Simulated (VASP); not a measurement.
**Sc3Al: single point with PBE**

Sc3Al:

```xyz
4
Lattice="3.1831 0.0000 0.0000 -1.5915 2.7566 0.0000 0.0000 0.0000 9.9491" Properties=species:S:1:pos:R:3 pbc="T T T"
Sc    0.0000    0.0000    0.0000
Sc    1.5915    0.9189    7.2719
Sc    1.5915    0.9189    2.6772
Al    0.0000    0.0000    4.9746
```

The cell was built from a structure type or drawn by symmetry, and may not be a known phase.

```json
{
 "Program": "VASP 6.6.1",
 "Task": "single point",
 "Functional": "PBE",
 "Potentials or basis": "VASP PAW PBE potentials, release 64 (Sc_sv, Al)",
 "Cutoff": "520 eV",
 "k mesh": "6 × 6 × 2",
 "Occupations": "gaussian, width 0.1 eV",
 "Spin": "no spin polarisation",
 "Dipole correction": "no",
 "Further INCAR settings": "ALGO = Fast; EDIFF = 1e-07; NBANDS = 26"
}
```

```
Pressure               : 3.2 GPa
Largest force          : 0.285 eV/Å
Band gap on the k mesh : zero (bands 18 and 19 overlap by 1.19 eV)
```

Forces on the atoms (eV/Å):
```
Sc   0.000  0.000  0.000
Sc   0.000  0.000  0.285
Sc   0.000  0.000 -0.285
Al   0.000  0.000  0.000
```

Stress tensor (GPa, compression positive):
```
3.33 0.00 0.00
0.00 3.33 0.00
0.00 0.00 2.85
```

Levels at points of the mesh, in eV from the Fermi level:
```csv
k point,band 16,band 17,band 18,band 19,band 20,band 21
"(0.00, 0.00, 0.00)",-1.69,-0.26,0.79,1.14,1.69,1.69
"(0.50, 0.00, 0.00)",-1.34,-0.55,-0.46,-0.28,-0.03,1.25
"(0.00, 0.00, 0.50)",-2.63,0.03,0.49,1.31,1.71,1.71
"(0.50, 0.00, 0.50)",-1.37,-0.80,-0.40,-0.20,0.06,1.16
```

Wall time 56 s on 1 thread of Intel(R) Xeon(R) Platinum 8259CL CPU @ 2.50GHz (Skylake/Cascade Lake), on a shared host, peak memory 0.21 GiB.

Caveat: the k points lie up to 0.38 Å⁻¹ apart, too coarse for converged energies and pressures of a metal.
